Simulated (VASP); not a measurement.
# AlAs in VASP: a series of runs

The runs below take AlAs through single point, with PBE+D3(BJ).

All numbers are computed with VASP 6.6.1; they aren't measurements. Logs are shortened: lines on timing, memory, paths and dates and some standing lists are left out, and cuts for length are marked.

### Step 1. The cell of the first run

The cell holds a slab with vacuum, 4 atoms: a = 4.038 Å, b = 4.038 Å, c = 18.417 Å, α = 90.00°, β = 90.00°, γ = 120.00°.

### Step 2. Single point, PBE+D3(BJ) (layers slid over each other)

The input, INCAR:

```
PREC = Accurate
ENCUT = 400
EDIFF = 1E-6
ISMEAR = 0
SIGMA = 0.05
LREAL = False
LASPH = True
NELM = 120
ALGO = Normal
ISIF = 2
LWAVE = False
LCHARG = False
LDIPOL = True
IDIPOL = 3
DIPOL = 0.5 0.5 0.358
GGA = PE
IVDW = 12
NBANDS = 16
GGA_COMPAT = False
NELMDL = -8
```

The input, KPOINTS:

```
Automatic mesh
0
Gamma
  9 9 1
```

The input, POSCAR:

```
AlAs
1.0
    4.0381638196      0.0000000000      0.0000000000
   -2.0190819098      3.4971524524      0.0000000000
    0.0000000000      0.0000000000     18.4172774201
Al As
2 2
Direct
    0.3333333333      0.6666666667      0.2692384220
    1.5555555556     -0.5555555556      0.4716917285
    0.6666666667      0.3333333333      0.2443357885
    1.2222222222     -0.2222222222      0.4467890950
```

Potentials or basis: VASP PAW PBE potentials, release 64 (Al, As).

Started as:

```sh
$ cat potpaw_PBE.64/Al/POTCAR potpaw_PBE.64/As/POTCAR > POTCAR
$ mpirun -np 1 vasp_std > vasp.out
```

OUTCAR:

```text
PREC = Accurate
   ENCUT = 400
   EDIFF = 1E-6
   ISMEAR = 0
   LREAL = False
   LASPH = True
   NELM = 120
   ISIF = 2
   GGA = PE
   IVDW = 12
   NELMDL = -8
 IVDW          = 12

 ion  position               nearest neighbor table
   1  0.333  0.667  0.269-   3 2.38   3 2.38   3 2.38
   2  0.556  0.444  0.472-   4 2.38   4 2.38   4 2.38
   3  0.667  0.333  0.244-   1 2.38   1 2.38   1 2.38
   4  0.222  0.778  0.447-   2 2.38   2 2.38   2 2.38

  LATTYP: Found a hexagonal cell.
 ALAT       =     4.0381638196
 C/A-ratio  =     4.5608049210

  Lattice vectors:

 A1 = (   4.0381638196,   0.0000000000,   0.0000000000)
 A2 = (  -2.0190819098,   3.4971524524,   0.0000000000)
 A3 = (   0.0000000000,   0.0000000000,  18.4172774201)

Analysis of symmetry for initial positions (statically):
=====================================================================
 Subroutine PRICEL returns:
 Original cell was already a primitive cell.

 Routine SETGRP: Setting up the symmetry group for a
 hexagonal supercell.

 Subroutine GETGRP returns: Found  2 space group operations
 (whereof  2 operations were pure point group operations)
 out of a pool of 24 trial point group operations.

The static configuration has the point symmetry C_1h.

Analysis of symmetry for dynamics (positions and initial velocities):
=====================================================================
 Subroutine PRICEL returns:
 Original cell was already a primitive cell.

 Routine SETGRP: Setting up the symmetry group for a
 hexagonal supercell.

 Subroutine GETGRP returns: Found  2 space group operations
 (whereof  2 operations were pure point group operations)
 out of a pool of 24 trial point group operations.

The dynamic configuration has the point symmetry C_1h.

 Subroutine INISYM returns: Found  2 space group operations
 (whereof  2 operations are pure point group operations),
 and found     1 'primitive' translations

----------------------------------------------------------------------------------------

                                     Primitive cell

  volume of cell :     260.0902

  direct lattice vectors                    reciprocal lattice vectors
     4.038163820  0.000000000  0.000000000     0.247637304  0.142973464  0.000000000
    -2.019081910  3.497152452  0.000000000     0.000000000  0.285946928  0.000000000
     0.000000000  0.000000000 18.417277420     0.000000000  0.000000000  0.054296842

  length of vectors
     4.038163820  4.038163820 18.417277420     0.285946928  0.285946928  0.054296842

  position of ions in fractional coordinates (direct lattice)
     0.333333333  0.666666667  0.269238422
     0.555555556  0.444444444  0.471691728
     0.666666667  0.333333333  0.244335789
     0.222222222  0.777777778  0.446789095

  ion indices of the primitive-cell ions
   primitive index   ion index
                 1           1
                 2           2
                 3           3
                 4           4

----------------------------------------------------------------------------------------

 KPOINTS: Automatic mesh

Automatic generation of k-mesh.
 Grid dimensions read from file:
 generate k-points for:    9    9    1

 Generating k-lattice:

  Cartesian coordinates                     Fractional coordinates (reciprocal lattice)
     0.027515256  0.015885940  0.000000000     0.111111111  0.000000000  0.000000000
     0.000000000  0.031771881  0.000000000     0.000000000  0.111111111  0.000000000
     0.000000000  0.000000000  0.054296842     0.000000000  0.000000000  1.000000000

  Length of vectors
     0.031771881  0.031771881  0.054296842

  Shift w.r.t. Gamma in fractional coordinates (k-lattice)
     0.000000000  0.000000000  0.000000000

 Subroutine IBZKPT returns following result:
 ===========================================

 Found     25 irreducible k-points:

 Following reciprocal coordinates:
            Coordinates               Weight
  0.000000  0.000000  0.000000      1.000000
  0.111111  0.000000  0.000000      4.000000
 -0.111111  0.111111  0.000000      2.000000
  0.222222  0.000000  0.000000      4.000000
 -0.222222  0.222222  0.000000      2.000000
  0.333333  0.000000  0.000000      4.000000
[... 16 lines left out ...]
 -0.222222 -0.444444  0.000000      4.000000
  0.444444  0.333333  0.000000      4.000000
   k-points           NKPTS =     25   k-points in BZ     NKDIM =     25   number of bands    NBANDS=     16
   number of dos      NEDOS =    301   number of ions     NIONS =      4
   total plane-waves  NPLWV =  94080
   dimension x,y,z NGX =    28 NGY =   28 NGZ =  120
   dimension x,y,z NGXF=    56 NGYF=   56 NGZF=  240
   ions per type =               2   2
   NGX,Y,Z   is equivalent  to a cutoff of  11.53, 11.53, 10.83 a.u.
   NGXF,Y,Z  is equivalent  to a cutoff of  23.05, 23.05, 21.66 a.u.
 SYSTEM =  unknown system
   PREC   = accura    normal or accurate (medium, high low for compatibility)
   ISTART =      0    job   : 0-new  1-cont  2-samecut
   ICHARG =      2    charge: 1-file 2-atom 10-const
   ISPIN  =      1    spin polarized calculation?
   LNONCOLLINEAR =      F non collinear calculations
   LSORBIT =      F    spin-orbit coupling
   LASPH  =      T    aspherical Exc in radial PAW
   ENCUT  =  400.0 eV  29.40 Ry    5.42 a.u.   6.59  6.59 30.03*2*pi/ulx,y,z
   NELM   =    120;   NELMIN=  2; NELMDL= -8     # of ELM steps
   EDIFF  = 0.1E-05   stopping-criterion for ELM
   LREAL  =      F    real-space projection
   EDIFFG = 0.1E-04   stopping-criterion for IOM
   NSW    =      0    number of steps for IOM
   IBRION =     -1    ionic relax: 0-MD 1-quasi-New 2-CG
   NFREE  =      0    steps in history (QN), initial steepest desc. (CG)
   ISIF   =      2    stress and relaxation
   ISYM   =      2    0-nonsym 1-usesym 2-fastsym
   POTIM  = 0.5000    time-step for ionic-motion
   TEBEG  =    0.0;   TEEND  =   0.0 temperature during run
   PSTRESS=    0.0 pullay stress
   NELECT =      16.0000    total number of electrons
   NUPDOWN=      -1.0000    fix difference up-down
   EMIN   =  10.00;   EMAX   =-10.00  energy-range for DOS
   EFERMI =   0.00;   METHOD = LEGACY
   ISMEAR =     0;   SIGMA  =   0.05  broadening in eV -4-tet -1-fermi 0-gaus
   EFERMI_NEDOS =   21; number of points for ismear=-14 and -15
   IALGO  =     38    algorithm
   IMIX   =      4    mixing-type and parameters
     AMIX     =   0.40;   BMIX     =  1.00
     AMIX_MAG =   1.60;   BMIX_MAG =  1.00
  volume/ion in A,a.u.               =      65.02       438.79
  Fermi-wavevector in a.u.,A,eV,Ry     =   0.646259  1.221253  5.682489  0.417651
  Thomas-Fermi vector in A             =   1.714184
   LORBIT       =      0    0 simple, 1 ext, 2 COOP (PROOUT), +10 PAW based schemes
   GGA     = PE    functional components
   LHFCALC =     F    Hartree Fock is set to
   AEXX    =    0.0000 exact exchange contribution
   IVDW    =    12    specifies the selected vdW correction
   LEPSILON=     F    determine dielectric tensor
   LRPA    =     F    only Hartree local field effects (RPA)
 non-spin polarized calculation
 Gauss-broadening in eV      SIGMA  =   0.05
  energy-cutoff  :      400.00
  volume of cell :      260.09
 maximum number of plane-waves:      4789
   NGX = 13   NGY = 13   NGZ = 61

 number of electron      15.9999999 magnetization

 dipolmoment           0.000000      0.000000     -0.145227 electrons x Angstroem

 Free energy of the ion-electron system (eV)
  ---------------------------------------------------
  ext. energy  EPLUGINS =         0.00000000
  ---------------------------------------------------
  free energy    TOTEN  =       -16.86984190 eV

  energy without entropy =      -16.86984190  energy(sigma->0) =      -16.86984190

 E-fermi :  -1.3439     XC(G=0):  -4.0046

 val. band max:       -1.5668362198   @ k =   0.4444   0.4444   0.0000
 cond. band min:      -0.9092731452   @ k =   0.4444   0.4444   0.0000
 fundamental gap:      0.6575630746
 Fermi energy:        -1.3439154341

 k-point     1 :       0.0000    0.0000    0.0000
  band No.  band energies     occupation
      1     -13.5762      2.00000
      2     -12.4458      2.00000
      3      -5.2382      2.00000
      4      -3.2414      2.00000
      5      -3.1930      2.00000
      6      -3.1624      2.00000
[... 8 lines left out ...]
     15       3.1571      0.00000
     16       3.1971      0.00000

 k-point     2 :       0.1111    0.0000    0.0000
  band No.  band energies     occupation
      1     -13.4769      2.00000
      2     -12.3470      2.00000
      3      -5.1641      2.00000
      4      -4.1703      2.00000
      5      -3.3867      2.00000
      6      -3.1285      2.00000
[... 8 lines left out ...]
     15       3.1566      0.00000
     16       3.4549      0.00000

 k-point     3 :      -0.1111    0.1111    0.0000
  band No.  band energies     occupation
      1     -13.4767      2.00000
      2     -12.3467      2.00000
      3      -5.1613      2.00000
      4      -4.1872      2.00000
      5      -3.3670      2.00000
      6      -3.1339      2.00000
[... 8 lines left out ...]
     15       2.9890      0.00000
     16       3.6211      0.00000

 k-point     4 :       0.2222    0.0000    0.0000
  band No.  band energies     occupation
      1     -13.1982      2.00000
      2     -12.0705      2.00000
      3      -5.7147      2.00000
      4      -4.9645      2.00000
      5      -4.2122      2.00000
      6      -3.7414      2.00000
[... 8 lines left out ...]
     15       3.6393      0.00000
     16       3.8959      0.00000

 k-point     5 :      -0.2222    0.2222    0.0000
  band No.  band energies     occupation
      1     -13.1978      2.00000
      2     -12.0690      2.00000
      3      -5.7440      2.00000
      4      -4.9070      2.00000
      5      -4.2685      2.00000
      6      -3.7371      2.00000
[... 8 lines left out ...]
     15       3.6077      0.00000
     16       3.9348      0.00000

 k-point     6 :       0.3333    0.0000    0.0000
  band No.  band energies     occupation
      1     -12.8138      2.00000
      2     -11.6911      2.00000
      3      -6.9156      2.00000
      4      -5.9071      2.00000
      5      -4.1053      2.00000
      6      -3.9878      2.00000
[... 8 lines left out ...]
     15       4.5751      0.00000
     16       4.8490      0.00000
[... 267 lines left out ...]
 k-point    21 :      -0.2222    0.4444    0.0000
  band No.  band energies     occupation
      1     -12.6210      2.00000
      2     -11.4984      2.00000
      3      -7.1317      2.00000
      4      -6.0759      2.00000
      5      -5.0450      2.00000
      6      -4.0173      2.00000
[... 8 lines left out ...]
     15       3.6145      0.00000
     16       4.0073      0.00000

 k-point    22 :       0.3333    0.2222    0.0000
  band No.  band energies     occupation
      1     -12.3636      2.00000
      2     -11.2502      2.00000
      3      -7.5456      2.00000
      4      -6.5400      2.00000
      5      -5.5185      2.00000
      6      -4.4186      2.00000
[... 8 lines left out ...]
     15       4.4217      0.00000
     16       5.0052      0.00000

 k-point    23 :      -0.2222   -0.4444    0.0000
  band No.  band energies     occupation
      1     -12.3635      2.00000
      2     -11.2478      2.00000
      3      -7.5616      2.00000
      4      -6.5307      2.00000
      5      -5.5060      2.00000
      6      -4.4264      2.00000
[... 8 lines left out ...]
     15       4.4128      0.00000
     16       4.7765      0.00000

 k-point    24 :       0.4444    0.3333    0.0000
  band No.  band energies     occupation
      1     -12.3634      2.00000
      2     -11.2437      2.00000
      3      -7.5908      2.00000
      4      -6.5008      2.00000
      5      -5.4991      2.00000
      6      -4.4467      2.00000
[... 8 lines left out ...]
     15       4.4888      0.00000
     16       4.8405      0.00000

 [... further k-points ...]

------------------------ aborting loop because EDIFF is reached ----------------------------------------

 vacuum level on the upper side and lower side of the slab       (xc-potential included)        -0.915         0.877

 Edisp (eV)   -0.77588

 E8    (eV) :    -0.3515

  FORCE on cell =-STRESS in cart. coord.  units (eV):
  Direction    XX          YY          ZZ          XY          YZ          ZX
  --------------------------------------------------------------------------------------
  -------------------------------------------------------------------------------------
  Total       0.14071     0.54054    -0.85254     0.34627    -0.21651     0.37500
  in kB       0.86676     3.32978    -5.25170     2.13304    -1.33370     2.31003
  external pressure =       -0.35 kB  Pullay stress =        0.00 kB

 VOLUME and BASIS-vectors are now :
 -----------------------------------------------------------------------------
  energy-cutoff  :      400.00
  volume of cell :      260.09
      direct lattice vectors                 reciprocal lattice vectors
     4.038163820  0.000000000  0.000000000     0.247637304  0.142973464  0.000000000
    -2.019081910  3.497152452  0.000000000     0.000000000  0.285946928  0.000000000
     0.000000000  0.000000000 18.417277420     0.000000000  0.000000000  0.054296842

 POSITION                                       TOTAL-FORCE (eV/Angst)
 -----------------------------------------------------------------------------------
     -0.00000      2.33143      4.95864        -0.062521      0.036097      0.324397
      1.34605      1.55429      8.68728         0.030296     -0.017491     -0.107564
      2.01908      1.16572      4.50000        -0.042020      0.024260     -0.072931
     -0.67303      2.72001      8.22864         0.074245     -0.042866     -0.143902
 -----------------------------------------------------------------------------------
    total drift:                                0.000062     -0.000036     -0.000159

  FREE ENERGIE OF THE ION-ELECTRON SYSTEM (eV)
  ---------------------------------------------------
  free  energy   TOTEN  =       -17.6457250760 eV

  energy  without entropy=      -17.6457250760  energy(sigma->0) =      -17.64572508

 vacuum level on the upper side and lower side of the slab         2.188         4.049
```

Run time: 2.7 min. Hardware: 1 thread of Intel Xeon 8481C, shared host; peak memory 0.32 GiB.

What came out:

| Quantity | Value |
| --- | --- |
| Free energy | -17.6457 eV |
| Largest force | 0.332 eV/Å |
| Band gap on the k mesh | 0.66 eV |
| Dispersion energy per atom | -0.194 eV |

Forces in eV/Å, atoms in the order of the input:
```
Al  -0.063  0.036  0.324
Al   0.030 -0.017 -0.108
As  -0.042  0.024 -0.073
As   0.074 -0.043 -0.144
```

Caveat: the cell differs from its parent crystal (layers slid over each other); semilocal functionals underestimate gaps, and a narrow one can read as zero.

### Step 3. Single point, PBE+D3(BJ) (layers slid over each other)

The input, INCAR:

```
PREC = Accurate ; ENCUT = 400
EDIFF = 1E-6 ; ISMEAR = 0
SIGMA = 0.05 ; LREAL = F
LASPH = T ; NELM = 120
ALGO = Normal ; ISIF = 2
LWAVE = F ; LCHARG = F
LDIPOL = T ; IDIPOL = 3
DIPOL = 0.5 0.5 0.391 ; GGA = PE
IVDW = 12 ; NBANDS = 16
GGA_COMPAT = F ; NELMDL = -8
```

KPOINTS is that of step 2.

The input, POSCAR:

```
AlAs
1.0
    4.0381638196      0.0000000000      0.0000000000
   -2.0190819098      3.4971524524      0.0000000000
    0.0000000000      0.0000000000     18.4172774201
Al As
2 2
Direct
    0.3333333333      0.6666666667      0.2692384220
    1.1111111111     -0.1111111111      0.5368479387
    0.6666666667      0.3333333333      0.2443357885
    0.7777777778      0.2222222222      0.5119453052
```

Potentials or basis: VASP PAW PBE potentials, release 64 (Al, As).

Started as:

```sh
$ cat potpaw_PBE.64/Al/POTCAR potpaw_PBE.64/As/POTCAR > POTCAR
$ mpirun -np 1 vasp_std > vasp.out
```

Run time: 2.2 min. Hardware: 1 thread of Intel Xeon 8481C, shared host; peak memory 0.32 GiB.

The run converged. Its results:

```yaml
Free_energy: -17.4014 eV
Largest_force: 0.068 eV/Å
Band_gap_on_the_k_mesh: 0.98 eV (least direct gap 1.31 eV)
Dispersion_energy_per_atom: -0.160 eV
```

Forces on the atoms (eV/Å):
```
Al   0.004 -0.003  0.059
Al  -0.007  0.004 -0.014
As  -0.013  0.008  0.020
As   0.016 -0.009 -0.066
```

Levels at points of the mesh, in eV from the valence-band top:
```tsv
k point	band 6	band 7	band 8	band 9	band 10	band 11
(0.00, 0.00, 0.00)	-1.34	-0.55	-0.55	0.98	1.83	2.93
```

Caveat: the cell differs from its parent crystal (layers slid over each other).
